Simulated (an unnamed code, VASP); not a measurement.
# Y2WC6 in VASP and in the unnamed code

The input INCAR:

```
SYSTEM = Y2WC6
PREC     = Accurate       ! precision mode
ENCUT    = 600            ! plane-wave cutoff, eV
EDIFF    = 1E-6           ! SCF threshold, eV
ISMEAR   = 0              ! smearing method
SIGMA    = 0.1            ! smearing width, eV
LREAL    = .FALSE.        ! projectors in reciprocal space
LASPH    = .TRUE.         ! aspherical terms in the spheres
NELM     = 80             ! most SCF steps
ALGO     = Normal         ! electronic algorithm
ISIF     = 3              ! what is computed and relaxed
LWAVE    = .FALSE.        ! write WAVECAR
LCHARG   = .FALSE.        ! write CHGCAR
GGA      = PE             ! functional
IBRION   = 2              ! ionic algorithm
NSW      = 100            ! ionic steps
EDIFFG   = -0.01          ! ionic threshold
```

Contents of KPOINTS:

```
regular mesh
0
G
  8 8 8
  0 0 0
```

File POSCAR:

```
Y2WC6
1.0
    0.0000000000      4.3511746353      4.3511746353
    4.3511746353      0.0000000000      4.3511746353
    4.3511746353      4.3511746353      0.0000000000
Y W C
2 1 6
Direct
    0.2500000000      0.2500000000      0.2500000000
    0.7500000000      0.7500000000      0.7500000000
    0.5000000000      0.5000000000      0.5000000000
    0.5000000000      0.0000000000      0.0000000000
    0.0000000000      0.5000000000      0.5000000000
    0.0000000000      0.5000000000      0.0000000000
    0.5000000000      0.0000000000      0.5000000000
    0.0000000000      0.0000000000      0.5000000000
    0.5000000000      0.5000000000      0.0000000000
```

Input for the unnamed code:

```yaml
crystal:
  lattice:
    - [0.0, 4.3511746353, 4.3511746353]
    - [4.3511746353, 0.0, 4.3511746353]
    - [4.3511746353, 4.3511746353, 0.0]
  atoms:
    - { symbol: "Y", position: [0.25, 0.25, 0.25] }
    - { symbol: "Y", position: [0.75, 0.75, 0.75] }
    - { symbol: W, position: [0.5, 0.5, 0.5] }
    - { symbol: C, position: [0.5, 0.0, 0.0] }
    - { symbol: C, position: [0.0, 0.5, 0.5] }
    - { symbol: C, position: [0.0, 0.5, 0.0] }
    - { symbol: C, position: [0.5, 0.0, 0.5] }
    - { symbol: C, position: [0.0, 0.0, 0.5] }
    - { symbol: C, position: [0.5, 0.5, 0.0] }
basis:
  ecutwfc: 420
kpoints:
  mp_grid: { grid: [8, 8, 8] }
hamiltonian:
  xc: pbe
scf:
  occupations: { method: gaussian, width: 0.1 }
output:
  forces: true
  stress: true
  eigenvalues: true
relax:
  adjacent_minimum: "off"
  f_tol: 0.01
  max_steps: 80
  cell: { stress_tol: 0.05 }
```

Alike in both runs: task relaxation of cell and atoms; functional PBE; k mesh 8 × 8 × 8; occupations gaussian, width 0.1 eV; no spin polarisation.

|  | VASP | unnamed code |
| --- | --- | --- |
| version | VASP 6.6.1 | unnamed code |
| potentials or method | VASP PAW PBE potentials, release 64 (Y_sv, W_sv, C) | scalar-relativistic, plane waves, PAW |
| plane-wave cutoff (eV) | 600 | 420 |
| valence electrons in the cell | 60 | 60 |

The unnamed code gave:

* gap on the k mesh at the Fermi level, each at its own relaxed structure (eV): none
* relaxed volume (Å³/atom): 18.36
* relaxed length of the cell vector where the two differ most in proportion (Å): 6.159

Estimate VASP's values.

gap on the k mesh at the Fermi level, each at its own relaxed structure (eV): none; relaxed volume (Å³/atom): 18.31; relaxed length of the cell vector where the two differ most in proportion (Å): 6.153.

A gap of «none» marks a metal or a gap that the smearing closes.

Spin-orbit coupling is off throughout. Noted on VASP's run: the relaxation stopped at its first step, so nothing moved.

Cost of the runs:

- unnamed code: 24 s of wall time on 1 thread of an Arm Neoverse V2, started by `dft run input.yaml --threads 1 --pin off --max-ram 2048MiB --backend cpu --events-out ev --progress --plain --runs-dir out`.

Each time is that of a single run on a shared host, so it is rough. The unnamed code's time covers its whole relaxation, of 3 steps. The unnamed code was a development build.
